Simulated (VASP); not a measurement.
Write the native input for VASP 6.6.1 that does the following.

```yaml
Task: single point
Functional: r2SCAN
Dispersion: D4
Potentials_or_basis: VASP PAW PBE potentials, release 64 (Cu, O)
Cutoff: 660 eV
k_mesh: 6 × 6 × 6
Occupations: fermi-dirac, width 0.05 eV
Spin: no spin polarisation
Dipole_correction: no
Further_INCAR_settings: ALGO = Normal; EDIFF = 1e-06; NBANDS = 37
```

Cu2O:

```
Cu O
1.0
     4.20243    0.00000    0.00000
     0.00000    4.20243    0.00000
     0.00000    0.00000    4.20243
Cu O
4 2
Direct
  0.75000 0.25000 0.75000
  0.75000 0.75000 0.25000
  0.25000 0.75000 0.75000
  0.25000 0.25000 0.25000
  0.50000 0.50000 0.50000
  0.00000 0.00000 0.00000
```

One way to write it, as run:

POSCAR

```
Cu2O
1.0
    4.2024253747      0.0000000000      0.0000000000
    0.0000000000      4.2024253747      0.0000000000
    0.0000000000      0.0000000000      4.2024253747
Cu O
4 2
Direct
    0.7500000000      0.2500000000      0.7500000000
    0.7500000000      0.7500000000      0.2500000000
    0.2500000000      0.7500000000      0.7500000000
    0.2500000000      0.2500000000      0.2500000000
    0.5000000000      0.5000000000      0.5000000000
    0.0000000000      0.0000000000      0.0000000000
```

INCAR.step1

```
PREC = Accurate
ENCUT = 660
ISMEAR = -1
SIGMA = 0.05
LREAL = F
LASPH = T
NELM = 120
NBANDS = 37
GGA = PE
ALGO = Normal
EDIFF = 1E-5
LWAVE = T
LCHARG = F
GGA_COMPAT = F
```

INCAR.step2

```
PREC = Accurate
ENCUT = 660
EDIFF = 1E-6
ISMEAR = -1
SIGMA = 0.05
LREAL = F
LASPH = T
NELM = 120
ALGO = Normal
ISIF = 2
LWAVE = F
LCHARG = F
METAGGA = R2SCAN
LMIXTAU = T
IVDW = 13
VDW_S6 = 1.0
VDW_S8 = 0.6018749
VDW_A1 = 0.51559235
VDW_A2 = 5.77342911
NBANDS = 37
ISTART = 1
GGA_COMPAT = F
```

KPOINTS

```
Automatic mesh
0
Gamma
  6 6 6
```

Potentials or basis: VASP PAW PBE potentials, release 64 (Cu, O).

Run with:

```sh
$ cat potpaw_PBE.64/Cu/POTCAR potpaw_PBE.64/O/POTCAR > POTCAR
$ cp INCAR.step1 INCAR
$ mpirun -np 1 vasp_std > vasp.out
$ cp INCAR.step2 INCAR
$ mpirun -np 1 vasp_std > vasp.out
```

It gave:

| Property | Result |
| --- | --- |
| Pressure | 3.8 GPa |
| Band gap on the k mesh | 0.86 eV |
| Dispersion energy per atom | -0.128 eV |

Caveat: the cell stands under pressure; the PAW data sets were made with another functional, which shifts forces and pressure a little.

Run time: 5.4 min on 1 thread of Intel Xeon 8259CL, on a shared host, peak memory 0.25 GiB.
